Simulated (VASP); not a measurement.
Input of a VASP 6.6.1 run:

Contents of INCAR:

```
  ALGO = Normal
  EDIFF = 1E-7
  EDIFFG = -0.05
  ENCUT = 600
  GGA = PE
  GGA_COMPAT = False
  IBRION = 2
  ISIF = 3
  ISMEAR = 0
  LASPH = True
  LCHARG = False
  LREAL = False
  LWAVE = False
  NELM = 120
  NELMIN = 4
  NSW = 100
  PREC = Accurate
  SIGMA = 0.1
```

KPOINTS

```
k-points
0
Gamma
  9 9 4
```

File POSCAR:

```
Ta2AsN
1.0
    3.2688383483      0.0000000000      0.0000000000
   -1.6344191742      2.8308970505      0.0000000000
    0.0000000000      0.0000000000      5.2743230189
Ta As N
2 1 1
Direct
    0.6666666667      0.3333333333      0.7500000000
    0.6666666667      0.3333333333      0.2500000000
    0.0000000000      0.0000000000      0.0000000000
    0.3333333333      0.6666666667      0.5000000000
```

Potentials or basis: VASP PAW PBE potentials, release 64 (Ta_pv, As, N).

Run with:

```sh
$ cat potpaw_PBE.64/Ta_pv/POTCAR potpaw_PBE.64/As/POTCAR potpaw_PBE.64/N/POTCAR > POTCAR
$ mpirun -np 1 vasp_std > vasp.out
```

(1) Predict the band gap on the k mesh.

(2) Estimate the space group after relaxing (to 0.1 Å).

## Answers

(1) zero (bands 16 and 17 overlap by 0.89 eV).

(2) P-6m2 (No. 187).

Caveat: a cell axis changed by over 15 % at a fixed basis, so the end point is rough; spin-orbit coupling is left out, which moves the levels of the heavy elements.

Time and hardware: the PBE cell relaxation behind this (4 atoms in its input) needed 14 min (wall time) on one MPI rank of Intel Xeon (Emerald Rapids). The host was shared, so the time is rough.
